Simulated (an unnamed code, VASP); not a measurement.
Al3H in VASP and in the unnamed code

```xyz
4
Lattice="3.9065 0.0000 0.0000 0.0000 3.9065 0.0000 0.0000 0.0000 3.8767" Properties=species:S:1:pos:R:3 pbc="T T T"
Al    0.0000    1.9533    1.9383
Al    1.9533    0.0000    1.9383
Al    1.9533    1.9533    0.0000
H     0.0000    0.0000    0.0000
```

Alike in both runs: functional PBE; k mesh 6 × 6 × 6; occupations gaussian, width 0.1 eV; no spin polarisation.

The unnamed code relaxed the structure, and its values are those at the end. VASP's run is a single point on that final structure, the one shown.

|  | VASP | unnamed code |
| --- | --- | --- |
| version | VASP 6.6.1 | unnamed code |
| potentials or method | VASP PAW PBE potentials, release 64 (Al, H) | scalar-relativistic, plane waves, PAW |
| plane-wave cutoff (eV) | 520 | 420 |
| valence electrons in the cell | 10 | 10 |

|  | VASP | unnamed code | unnamed code less VASP |
| --- | --- | --- | --- |
| gap on the k mesh at the Fermi level (eV) | none | none | - |
| pressure (GPa) | 0.2 | 0.3 | +0.04 |

A gap of «none» marks a metal or a gap that the smearing closes. With one functional, cell and mesh, what is left measures potentials, basis and numerics.

Time and hardware:

- unnamed code: 5.5 s of wall time on 1 thread of an AMD EPYC 7B13 (Zen 3), started by `dft run input.yaml --threads 1 --pin off --max-ram 2560MiB --backend cpu --events-out ev --progress --plain --runs-dir out`.

Each run was timed once on a shared host, so it is rough. The unnamed code's time covers its whole relaxation, of 5 steps. The unnamed code was a development build. These times show the scale of the cost.
